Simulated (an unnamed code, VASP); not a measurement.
Two plane-wave programs on Cs

INCAR

```
SYSTEM = Cs
ALGO = Fast ; EDIFF = 1E-7
ENCUT = 520 ; GGA = CA
ISIF = 2 ; ISMEAR = 0
LASPH = .TRUE. ; LCHARG = .FALSE.
LREAL = .FALSE. ; LWAVE = .FALSE.
NBANDS = 10 ; NELM = 60
PREC = Accurate ; SIGMA = 0.15
```

File KPOINTS:

```
k-points
0
G
  12 12 12
  0 0 0
```

POSCAR

```
Cs
1.0
   -2.7500754600      2.6675731962      4.0972389800
    2.7500754600     -2.6675731962      4.0972389800
    2.7500754600      2.6675731962     -4.0972389800
Cs
1
Direct
    0.0000000000      0.0000000000      0.0000000000
```

Input for the unnamed code:

```yaml
crystal:
  lattice:
    - [-2.75007546, 2.6675731962, 4.09723898]
    - [2.75007546, -2.6675731962, 4.09723898]
    - [2.75007546, 2.6675731962, -4.09723898]
  atoms:
    - { symbol: Cs, position: [0.0, 0.0, 0.0] }
basis:
  ecutwfc: 420
kpoints:
  mp_grid: { grid: [12, 12, 12] }
hamiltonian:
  xc: lda
scf:
  occupations: { method: gaussian, width: 0.15 }
output:
  forces: true
  stress: true
  eigenvalues: true
```

Change from the starting cell: strain -0.0300 x Voigt [0, 1, 0, 0, 0, 0], atoms carried along.

Alike in both runs: task single point; functional LDA; k mesh 12 × 12 × 12; occupations gaussian, width 0.15 eV; no spin polarisation.

|  | VASP | unnamed code |
| --- | --- | --- |
| version | VASP 6.6.1 | unnamed code |
| potentials or method | VASP PAW LDA potentials, release 64 (Cs_sv) | scalar-relativistic, plane waves, PAW |
| plane-wave cutoff (eV) | 520 | 420 |
| valence electrons in the cell | 9 | 9 |

|  | VASP | unnamed code | unnamed code less VASP |
| --- | --- | --- | --- |
| gap on the k mesh at the Fermi level (eV) | none | none | - |
| pressure (GPa) | -0.4 | -0.4 | +0.01 |

LDA's correlation is that of Perdew and Zunger in VASP and of Perdew and Wang (1992) in the unnamed code. A gap of «none» marks a metal or a gap that the smearing closes.

Neither program's run includes spin-orbit coupling.
